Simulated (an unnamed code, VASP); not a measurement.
# One calculation of Ge, two programs

INCAR

```
SYSTEM = Ge
ALGO = Normal
DIPOL = 0.5 0.5 0.500
EDIFF = 1E-7
ENCUT = 520
IDIPOL = 3
ISIF = 2
ISMEAR = 0
LASPH = .TRUE.
LCHARG = .TRUE.
LDIPOL = .TRUE.
LELF = .TRUE.
LREAL = .FALSE.
LVACPOTAV = .TRUE.
LVHAR = .TRUE.
LWAVE = .FALSE.
NBANDS = 21
NELM = 100
PREC = Accurate
SIGMA = 0.1
```

KPOINTS

```
k-points
0
G
  12 12 1
  0 0 0
```

Contents of POSCAR:

```
Ge
1.0
    4.0220000000      0.0000000000      0.0000000000
   -2.0110000000      3.4831541740      0.0000000000
    0.0000000000      0.0000000000     28.0000000000
Ge
2
Direct
    0.3333333333      0.6666666667      0.5127500000
    0.6666666667      0.3333333333      0.4872500000
```

Input for the unnamed code:

```yaml
crystal:
  lattice:
    - [4.022, 0.0, 0.0]
    - [-2.011, 3.483154174, 0.0]
    - [0.0, 0.0, 28.0]
  atoms:
    - { symbol: Ge, position: [0.3333333333, 0.6666666667, 0.51275] }
    - { symbol: Ge, position: [0.6666666667, 0.3333333333, 0.48725] }
  periodic: [true, true, false]
basis:
  ecutwfc: 420
kpoints:
  mp_grid: { grid: [12, 12, 1] }
hamiltonian:
  xc: lda
  pseudopotentials: { kind: paw, paw: { folder: soft_1 } }
scf:
  occupations: { method: gaussian, width: 0.1 }
output:
  forces: true
  stress: true
  eigenvalues: true
```

Alike in both runs: task single point; functional LDA; k mesh 12 × 12 × 1; occupations gaussian, width 0.1 eV; no spin polarisation.

|  | VASP | unnamed code |
| --- | --- | --- |
| version | VASP 6.6.1 | unnamed code |
| potentials or method | VASP PAW LDA potentials, release 64 (Ge_d), cutoff 520 eV | scalar-relativistic, plane waves, PAW |
| valence electrons in the cell | 28 | 28 |

|  | VASP | unnamed code | unnamed code less VASP |
| --- | --- | --- | --- |
| gap on the k mesh at the Fermi level (eV) | none | none | - |
| rms of the force components (eV/Å) | 0.223 | 0.230 | +0.0073 |
| work function, face that differs most (eV) | 4.73 | 4.73 | -0.008 |

LDA's correlation is that of Perdew and Zunger in VASP and of Perdew and Wang (1992) in the unnamed code. Atom by atom the forces differ by 0.007 eV/Å (rms over components). A gap of «none» marks a metal or a gap that the smearing closes.

How long it took:

|  | unnamed code | VASP |
| --- | --- | --- |
| wall time | 6.6 s | not given |
| run on | 1 thread | 1 core |
| processor | Arm Neoverse V2 | Intel Xeon Platinum 8375C (Ice Lake) |
| launch command | `dft run input.yaml --threads 1 --pin off --max-ram 3072MiB --backend cpu --events-out ev --progress --plain --runs-dir out` | `mpirun -np 1 vasp_std > vasp.out` |

Each run was timed once on a shared host, so it is rough. A run may also have computed things that aren't shown. The unnamed code was a development build.
